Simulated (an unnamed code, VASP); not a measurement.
**Two plane-wave programs on TiTe2**

```
Te Ti
1.0
     3.77700    0.00000    0.00000
    -1.88850    3.27098    0.00000
     0.00000    0.00000    6.49800
Te Ti
2 1
Cartesian
  0.0000 2.1807 4.7903
  1.8885 1.0903 1.7077
  0.0000 0.0000 0.0000
```

Alike in both runs: task relaxation of cell and atoms; functional revPBE; k mesh 8 × 8 × 4; occupations fermi-dirac, width 0.05 eV; no spin polarisation.

|  | VASP | unnamed code |
| --- | --- | --- |
| version | VASP 6.6.1 | unnamed code |
| potentials or method | VASP PAW PBE potentials, release 64 (Te, Ti_sv) | unnamed-code PAW |
| plane-wave cutoff (eV) | 600 | 420 |
| valence electrons in the cell | 24 | 44 |

VASP gave:

* gap on the k mesh at the Fermi level, each at its own relaxed structure (eV): none
* relaxed volume (Å³/atom): 36.42
* relaxed length of the cell vector where the two differ most in proportion (Å): 8.778

Q: Estimate the unnamed code's values.

A: gap on the k mesh at the Fermi level, each at its own relaxed structure (eV): none; relaxed volume (Å³/atom): 40.80; relaxed length of the cell vector where the two differ most in proportion (Å): 9.816.

VASP's potentials were made for PBE, not for revPBE. A gap of «none» marks a metal or a gap that the smearing closes. One of these differences is far larger than is usual between the two programs; its cause wasn't traced. VASP's potentials hold 24 valence electrons a cell and the unnamed code's 44, so a difference there can come from the potentials and not from the codes.

Neither program's run includes spin-orbit coupling. Noted on VASP's run: the volume moved by over 15 %. Noted on the unnamed code's run: the volume moved by over 15 %; the plane-wave basis is chosen anew once the cell has moved, so the energies of steps on either side of that aren't comparable.

Cost of the runs:

- unnamed code: 34 s of wall time on 2 threads of an Intel Xeon 6975P-C (Granite Rapids), started by `dft run input.yaml --threads 2 --pin off --max-ram 5632MiB --backend cpu --events-out ev --progress --plain --runs-dir out`.

Each run was timed once on a shared host, so it is rough. The unnamed code's time covers its whole relaxation, of 26 steps. The unnamed code was a development build.
